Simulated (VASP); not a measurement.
# C (Fd-3m) in VASP: further runs, part 3 of 3

VASP 6.6.1. The steps go on from the part before.

## (5) Electric field gradients, PBE

This run uses another cell than the first one, of 5.70 Å³/atom.

Input file INCAR:

```
PREC = Accurate ; ENCUT = 520
EDIFF = 1E-8 ; ISMEAR = -1
SIGMA = 0.05 ; LREAL = F
LASPH = T ; NELM = 120
ALGO = Normal ; ISIF = 2
LWAVE = F ; LCHARG = F
GGA = PE ; LEFG = T
NBANDS = 11 ; GGA_COMPAT = F
```

Input file KPOINTS:

```
Automatic mesh
0
Gamma
  13 13 13
```

Input file POSCAR:

```
C
1.0
    0.0000000000      1.7858083451      1.7858083451
    1.7858083451      0.0000000000      1.7858083451
    1.7858083451      1.7858083451      0.0000000000
C
2
Direct
    0.0000000000      0.0000000000      0.0000000000
    0.2500000000      0.2500000000      0.2500000000
```

Potentials or basis: VASP PAW PBE potentials, release 64 (C).

The run is started by

```sh
> cat potpaw_PBE.64/C/POTCAR > POTCAR
> mpirun -np 1 vasp_std > vasp.out
```

OUTCAR:

```text
PREC = Accurate
   ENCUT = 520
   EDIFF = 1E-8
   ISMEAR = -1
   LREAL = F
   LASPH = T
   NELM = 120
   ISIF = 2
   GGA = PE

 ion  position               nearest neighbor table
   1  0.000  0.000  0.000-   2 1.55   2 1.55   2 1.55   2 1.55
   2  0.250  0.250  0.250-   1 1.55   1 1.55   1 1.55   1 1.55

  LATTYP: Found a face centered cubic cell.
 ALAT       =     3.5716166902

  Lattice vectors:

 A1 = (   0.0000000000,   1.7858083451,   1.7858083451)
 A2 = (   1.7858083451,   0.0000000000,   1.7858083451)
 A3 = (   1.7858083451,   1.7858083451,   0.0000000000)

Analysis of symmetry for initial positions (statically):
=====================================================================
 Subroutine PRICEL returns:
 Original cell was already a primitive cell.

 Routine SETGRP: Setting up the symmetry group for a
 face centered cubic supercell.

 Subroutine GETGRP returns: Found 48 space group operations
 (whereof 24 operations were pure point group operations)
 out of a pool of 48 trial point group operations.

The static configuration has the point symmetry T_d .
 The point group associated with its full space group is O_h .

Analysis of symmetry for dynamics (positions and initial velocities):
=====================================================================
 Subroutine PRICEL returns:
 Original cell was already a primitive cell.

 Routine SETGRP: Setting up the symmetry group for a
 face centered cubic supercell.

 Subroutine GETGRP returns: Found 48 space group operations
 (whereof 24 operations were pure point group operations)
 out of a pool of 48 trial point group operations.

[... 481 lines left out ...]
      3       5.2527      2.00000
      4       5.7844      2.00000
      5      16.7379      0.00000
      6      20.2272      0.00000
      7      20.5126      0.00000
      8      23.5501      0.00000
      9      30.2288      0.00000
     10      32.8830      0.00000
     11      36.6834      0.00000

 [... further k-points ...]

------------------------ aborting loop because EDIFF is reached ----------------------------------------

  FORCE on cell =-STRESS in cart. coord.  units (eV):
  Direction    XX          YY          ZZ          XY          YZ          ZX
  --------------------------------------------------------------------------------------
  -------------------------------------------------------------------------------------
  Total        0.0464475      0.0464475      0.0464475      0.0000000      0.0000000     -0.0000000
  in kB        6.5333811      6.5333811      6.5333811      0.0000000      0.0000000     -0.0000000
  external PRESSURE =       6.5333811 kB  Pullay stress =       0.0000000 kB

 VOLUME and BASIS-vectors are now :
 -----------------------------------------------------------------------------
  energy-cutoff  :      520.00
  volume of cell :       11.39
      direct lattice vectors                 reciprocal lattice vectors
     0.000000000  1.785808345  1.785808345    -0.279985252  0.279985252  0.279985252
     1.785808345  0.000000000  1.785808345     0.279985252 -0.279985252  0.279985252
     1.785808345  1.785808345  0.000000000     0.279985252  0.279985252 -0.279985252

 POSITION                                       TOTAL-FORCE (eV/Angst)
 -----------------------------------------------------------------------------------
      0.00000      0.00000      0.00000         0.000000      0.000000      0.000000
      0.89290      0.89290      0.89290        -0.000000     -0.000000     -0.000000
 -----------------------------------------------------------------------------------
    total drift:                                0.000000      0.000000      0.000000

  FREE ENERGIE OF THE ION-ELECTRON SYSTEM (eV)
  ---------------------------------------------------
  free  energy   TOTEN  =       -18.1857856044 eV

  energy  without entropy=      -18.1857856044  energy(sigma->0) =      -18.18578560

 Electric field gradients (V/A^2)
---------------------------------------------------------------------
 ion       V_xx      V_yy      V_zz      V_xy      V_xz      V_yz
---------------------------------------------------------------------
   1       0.000    -0.000    -0.000    -0.000    -0.000    -0.000
   2       0.000     0.000    -0.000    -0.000    -0.000    -0.000
---------------------------------------------------------------------

 Electric field gradients after diagonalization (V/A^2)
 (convention: |V_zz| > |V_xx| > |V_yy|)
----------------------------------------------------------------------
 ion       V_xx      V_yy      V_zz     asymmetry (V_yy - V_xx)/ V_zz
----------------------------------------------------------------------
   1       0.000     0.000    -0.000       0.000
   2       0.000     0.000    -0.000       0.000
----------------------------------------------------------------------

           NMR quadrupolar parameters

 Cq : quadrupolar parameter    Cq=e*Q*V_zz/h
 eta: asymmetry parameters     (V_yy - V_xx)/ V_zz
 Q  : nuclear electric quadrupole moment in mb (millibarn)
----------------------------------------------------------------------
 ion       Cq(MHz)       eta       Q (mb)
----------------------------------------------------------------------
   1      -0.000       0.000       1.000
   2      -0.000       0.000       1.000
----------------------------------------------------------------------
```

OSZICAR:

```text
N       E                     dE             d eps       ncg     rms          rms(c)
DAV:   1     0.463714428668E+00    0.46371E+00   -0.48854E+03  1883   0.727E+02
DAV:   2    -0.184351211816E+02   -0.18899E+02   -0.18130E+02  2440   0.123E+02
DAV:   3    -0.188160817734E+02   -0.38096E+00   -0.38017E+00  2142   0.135E+01
DAV:   4    -0.188167032316E+02   -0.62146E-03   -0.62145E-03  1977   0.692E-01
DAV:   5    -0.188167039599E+02   -0.72828E-06   -0.72827E-06  2126   0.225E-02    0.553E+00
DAV:   6    -0.183432685944E+02    0.47344E+00   -0.24728E-01  1896   0.350E+00    0.330E+00
DAV:   7    -0.181839185524E+02    0.15935E+00   -0.30330E-01  1998   0.392E+00    0.751E-01
DAV:   8    -0.181857236277E+02   -0.18051E-02   -0.85238E-03  1944   0.688E-01    0.435E-02
DAV:   9    -0.181857649378E+02   -0.41310E-04   -0.62072E-05  2219   0.634E-02    0.245E-02
DAV:  10    -0.181857855804E+02   -0.20643E-04   -0.15592E-05  1959   0.347E-02    0.536E-03
DAV:  11    -0.181857856521E+02   -0.71757E-07   -0.25866E-07  2279   0.457E-03    0.536E-04
DAV:  12    -0.181857856103E+02    0.41779E-07   -0.18369E-08  1999   0.133E-03    0.310E-04
DAV:  13    -0.181857856044E+02    0.58935E-08   -0.85517E-10  1032   0.236E-04
   1 F= -.18185786E+02 E0= -.18185786E+02  d E =-.129834E-10
```

stdout:

```text
POSCAR found type information on POSCAR C
 POSCAR found :  1 types and       2 ions
 scaLAPACK will be used
 LDA part: xc-table for (Slater+PW92), standard interpolation
 POSCAR, INCAR and KPOINTS ok, starting setup
 FFT: planning ... GRIDC
 FFT: planning ... GRID_SOFT
 FFT: planning ... GRID
 WAVECAR not read
 entering main loop
ion   1

ion   2
```

Run time: 9.7 s. Hardware: 1 thread of Intel Xeon 8481C, shared host; peak memory 0.12 GiB.

Results:

```
Free energy                             : -18.1858 eV
Pressure                                : 0.7 GPa
Band gap on the k mesh                  : 4.13 eV (least direct gap 5.58 eV)
Largest electric field gradient by atom : under 0.05 V/Å² on every atom
```

Caveat: an odd mesh through Γ misses points on the zone boundary, where band edges can lie.

## (6) Electric field gradients, PBE (6.04 Å³/atom)

This run uses another cell than the first one, of 6.04 Å³/atom.

Input file INCAR:

```
SYSTEM = C
PREC = Accurate ; ENCUT = 520
EDIFF = 1E-8 ; ISMEAR = -1
SIGMA = 0.05 ; LREAL = .FALSE.
LASPH = .TRUE. ; NELM = 120
ALGO = Normal ; ISIF = 2
LWAVE = .FALSE. ; LCHARG = .FALSE.
GGA = PE ; LEFG = .TRUE.
NBANDS = 11 ; GGA_COMPAT = .FALSE.
```

Input file KPOINTS:

```
Automatic mesh
0
G
  13 13 13
  0 0 0
```

Input file POSCAR:

```
C
1.0
    0.0000000000      1.8208330871      1.8208330871
    1.8208330871      0.0000000000      1.8208330871
    1.8208330871      1.8208330871      0.0000000000
C
2
Direct
    0.0000000000      0.0000000000      0.0000000000
    0.2500000000      0.2500000000      0.2500000000
```

Potentials or basis: VASP PAW PBE potentials, release 64 (C).

The run is started by

```sh
> cat potpaw_PBE.64/C/POTCAR > POTCAR
> mpirun -np 1 vasp_std > vasp.out
```

OUTCAR:

```text
SYSTEM = C
   PREC = Accurate
   ENCUT = 520
   EDIFF = 1E-8
   ISMEAR = -1
   LREAL = .FALSE.
   LASPH = .TRUE.
   NELM = 120
   ISIF = 2
   GGA = PE

 ion  position               nearest neighbor table
   1  0.000  0.000  0.000-   2 1.58   2 1.58   2 1.58   2 1.58
   2  0.250  0.250  0.250-   1 1.58   1 1.58   1 1.58   1 1.58

  LATTYP: Found a face centered cubic cell.
 ALAT       =     3.6416661742

  Lattice vectors:

 A1 = (   0.0000000000,   1.8208330871,   1.8208330871)
 A2 = (   1.8208330871,   0.0000000000,   1.8208330871)
 A3 = (   1.8208330871,   1.8208330871,   0.0000000000)

Analysis of symmetry for initial positions (statically):
=====================================================================
 Subroutine PRICEL returns:
 Original cell was already a primitive cell.

 Routine SETGRP: Setting up the symmetry group for a
 face centered cubic supercell.

 Subroutine GETGRP returns: Found 48 space group operations
 (whereof 24 operations were pure point group operations)
 out of a pool of 48 trial point group operations.

The static configuration has the point symmetry T_d .
 The point group associated with its full space group is O_h .

Analysis of symmetry for dynamics (positions and initial velocities):
=====================================================================
 Subroutine PRICEL returns:
 Original cell was already a primitive cell.

 Routine SETGRP: Setting up the symmetry group for a
 face centered cubic supercell.

 Subroutine GETGRP returns: Found 48 space group operations
 (whereof 24 operations were pure point group operations)
 out of a pool of 48 trial point group operations.

The dynamic configuration has the point symmetry T_d .
 The point group associated with its full space group is O_h .

 Subroutine INISYM returns: Found 48 space group operations
 (whereof 24 operations are pure point group operations),
 and found     1 'primitive' translations

----------------------------------------------------------------------------------------

                                     Primitive cell

  volume of cell :      12.0737

  direct lattice vectors                    reciprocal lattice vectors
     0.000000000  1.820833087  1.820833087    -0.274599579  0.274599579  0.274599579
     1.820833087  0.000000000  1.820833087     0.274599579 -0.274599579  0.274599579
     1.820833087  1.820833087  0.000000000     0.274599579  0.274599579 -0.274599579

  length of vectors
     2.575046847  2.575046847  2.575046847     0.475620423  0.475620423  0.475620423

  position of ions in fractional coordinates (direct lattice)
     0.000000000  0.000000000  0.000000000
     0.250000000  0.250000000  0.250000000

  ion indices of the primitive-cell ions
   primitive index   ion index
                 1           1
                 2           2

----------------------------------------------------------------------------------------

 KPOINTS: Automatic mesh

Automatic generation of k-mesh.
 Grid dimensions read from file:
[... 81 lines left out ...]
   EFERMI_NEDOS =   21; number of points for ismear=-14 and -15
   IALGO  =     38    algorithm
   IMIX   =      4    mixing-type and parameters
     AMIX     =   0.40;   BMIX     =  1.00
     AMIX_MAG =   1.60;   BMIX_MAG =  1.00
  volume/ion in A,a.u.               =       6.04        40.74
  Fermi-wavevector in a.u.,A,eV,Ry     =   1.427221  2.697057 27.714537  2.036961
  Thomas-Fermi vector in A             =   2.547414
   LORBIT       =      0    0 simple, 1 ext, 2 COOP (PROOUT), +10 PAW based schemes
   GGA     = PE    functional components
   LHFCALC =     F    Hartree Fock is set to
   AEXX    =    0.0000 exact exchange contribution
   IVDW    =     0    specifies the selected vdW correction
   LEPSILON=     F    determine dielectric tensor
   LRPA    =     F    only Hartree local field effects (RPA)
 non-spin polarized calculation
  energy-cutoff  :      520.00
  volume of cell :       12.07
 maximum number of plane-waves:       334
   NGX =  9   NGY =  9   NGZ =  9

 number of electron       8.0000002 magnetization

 Free energy of the ion-electron system (eV)
  ---------------------------------------------------
  ext. energy  EPLUGINS =         0.00000000
  ---------------------------------------------------
  free energy    TOTEN  =       -18.13851531 eV

  energy without entropy =      -18.13851531  energy(sigma->0) =      -18.13851531

 E-fermi :   9.8965     XC(G=0): -12.9399

 val. band max:        8.8483081344   @ k =   0.0000   0.0000   0.0000
 cond. band min:      12.8570761857   @ k =   0.3846   0.3846   0.0000
 fundamental gap:      4.0087680513
 Fermi energy:         9.8965198863

 k-point     1 :       0.0000    0.0000    0.0000
  band No.  band energies     occupation
      1     -11.8087      2.00000
      2       8.8483      2.00000
      3       8.8483      2.00000
      4       8.8483      2.00000
      5      14.2671      0.00000
      6      14.2671      0.00000
      7      14.2671      0.00000
      8      20.7807      0.00000
      9      27.3658      0.00000
     10      34.7107      0.00000
     11      34.7107      0.00000
[... 309 lines left out ...]
 k-point    24 :       0.4615    0.1538    0.0000
  band No.  band energies     occupation
      1      -7.0388      2.00000
      2      -1.8939      2.00000
      3       4.6132      2.00000
      4       5.1777      2.00000
      5      15.6782      0.00000
      6      18.9713      0.00000
      7      19.0084      0.00000
      8      22.1799      0.00000
      9      28.7125      0.00000
     10      31.0384      0.00000
     11      35.0444      0.00000

 [... further k-points ...]

------------------------ aborting loop because EDIFF is reached ----------------------------------------

  FORCE on cell =-STRESS in cart. coord.  units (eV):
  Direction    XX          YY          ZZ          XY          YZ          ZX
  --------------------------------------------------------------------------------------
  -------------------------------------------------------------------------------------
  Total       -1.6722566     -1.6722566     -1.6722566     -0.0000000      0.0000000      0.0000000
  in kB     -221.9080762   -221.9080762   -221.9080762     -0.0000000      0.0000000      0.0000000
  external PRESSURE =    -221.9080762 kB  Pullay stress =       0.0000000 kB

 VOLUME and BASIS-vectors are now :
 -----------------------------------------------------------------------------
  energy-cutoff  :      520.00
  volume of cell :       12.07
      direct lattice vectors                 reciprocal lattice vectors
     0.000000000  1.820833087  1.820833087    -0.274599579  0.274599579  0.274599579
     1.820833087  0.000000000  1.820833087     0.274599579 -0.274599579  0.274599579
     1.820833087  1.820833087  0.000000000     0.274599579  0.274599579 -0.274599579

 POSITION                                       TOTAL-FORCE (eV/Angst)
 -----------------------------------------------------------------------------------
      0.00000      0.00000      0.00000         0.000000      0.000000      0.000000
      0.91042      0.91042      0.91042        -0.000000     -0.000000     -0.000000
 -----------------------------------------------------------------------------------
    total drift:                                0.000000      0.000000      0.000000

  FREE ENERGIE OF THE ION-ELECTRON SYSTEM (eV)
  ---------------------------------------------------
  free  energy   TOTEN  =       -18.1385153121 eV

  energy  without entropy=      -18.1385153121  energy(sigma->0) =      -18.13851531

 Electric field gradients (V/A^2)
---------------------------------------------------------------------
 ion       V_xx      V_yy      V_zz      V_xy      V_xz      V_yz
---------------------------------------------------------------------
   1       0.000    -0.000    -0.000     0.000     0.000     0.000
   2       0.000    -0.000    -0.000     0.000     0.000     0.000
---------------------------------------------------------------------

 Electric field gradients after diagonalization (V/A^2)
 (convention: |V_zz| > |V_xx| > |V_yy|)
----------------------------------------------------------------------
 ion       V_xx      V_yy      V_zz     asymmetry (V_yy - V_xx)/ V_zz
----------------------------------------------------------------------
   1      -0.000    -0.000     0.000       0.000
   2      -0.000    -0.000     0.000       0.000
----------------------------------------------------------------------

           NMR quadrupolar parameters

 Cq : quadrupolar parameter    Cq=e*Q*V_zz/h
 eta: asymmetry parameters     (V_yy - V_xx)/ V_zz
 Q  : nuclear electric quadrupole moment in mb (millibarn)
----------------------------------------------------------------------
 ion       Cq(MHz)       eta       Q (mb)
----------------------------------------------------------------------
   1       0.000       0.000       1.000
   2       0.000       0.000       1.000
----------------------------------------------------------------------
```

OSZICAR:

```text
N       E                     dE             d eps       ncg     rms          rms(c)
DAV:   1     0.380785421375E+00    0.38079E+00   -0.47283E+03  1872   0.712E+02
DAV:   2    -0.182562819172E+02   -0.18637E+02   -0.18021E+02  2427   0.120E+02
DAV:   3    -0.186619435530E+02   -0.40566E+00   -0.40429E+00  2168   0.138E+01
DAV:   4    -0.186627776562E+02   -0.83410E-03   -0.83409E-03  1982   0.750E-01
DAV:   5    -0.186627787112E+02   -0.10550E-05   -0.10550E-05  2142   0.257E-02    0.512E+00
DAV:   6    -0.182693356247E+02    0.39344E+00   -0.20585E-01  1911   0.315E+00    0.306E+00
DAV:   7    -0.181367909924E+02    0.13254E+00   -0.25766E-01  1986   0.357E+00    0.661E-01
DAV:   8    -0.181384485806E+02   -0.16576E-02   -0.75050E-03  1923   0.635E-01    0.417E-02
DAV:   9    -0.181384950323E+02   -0.46452E-04   -0.63221E-05  2243   0.637E-02    0.234E-02
DAV:  10    -0.181385153166E+02   -0.20284E-04   -0.16413E-05  1956   0.348E-02    0.517E-03
DAV:  11    -0.181385153617E+02   -0.45046E-07   -0.26034E-07  2256   0.449E-03    0.595E-04
DAV:  12    -0.181385153159E+02    0.45779E-07   -0.21995E-08  2013   0.143E-03    0.336E-04
DAV:  13    -0.181385153121E+02    0.38232E-08   -0.11288E-09  1071   0.267E-04
   1 F= -.18138515E+02 E0= -.18138515E+02  d E =-.250489E-11
```

Run time: 9.9 s. Hardware: 1 thread of Intel Xeon 8481C, shared host; peak memory 0.12 GiB.

What came out:

```yaml
Free_energy: -18.1385 eV
Pressure: -22.2 GPa
Band_gap_on_the_k_mesh: 4.01 eV (least direct gap 5.42 eV)
Largest_electric_field_gradient_by_atom: under 0.05 V/Å² on every atom
```

Caveat: the cell stands under tension; an odd mesh through Γ misses points on the zone boundary, where band edges can lie.

## (7) Overview

```tsv
cell	gap on the mesh (eV)	pressure (GPa)
a = 2.551 Å, angles 60.0°, 2 atoms	4.07	-11.6
a = 2.575 Å, angles 60.0°, 2 atoms	4.01	-22.2
a = 2.474 Å, angles 60.0°, 2 atoms	4.27	30.6
a = 2.526 Å, angles 60.0°, 2 atoms	4.13	0.7
```

Alike in all rows: task electric field gradients; level PBE; potentials or basis VASP PAW PBE potentials, release 64 (C); no spin polarisation; k mesh 13 × 13 × 13; cutoff (eV) 520; smearing fermi-dirac 0.05 eV.

Caveats: an odd mesh through Γ misses points on the zone boundary, where band edges can lie; the cell stands under tension (at least some runs); the cell stands under pressure (at least some runs).

Absolute energies hang on the potentials; compare differences alone.
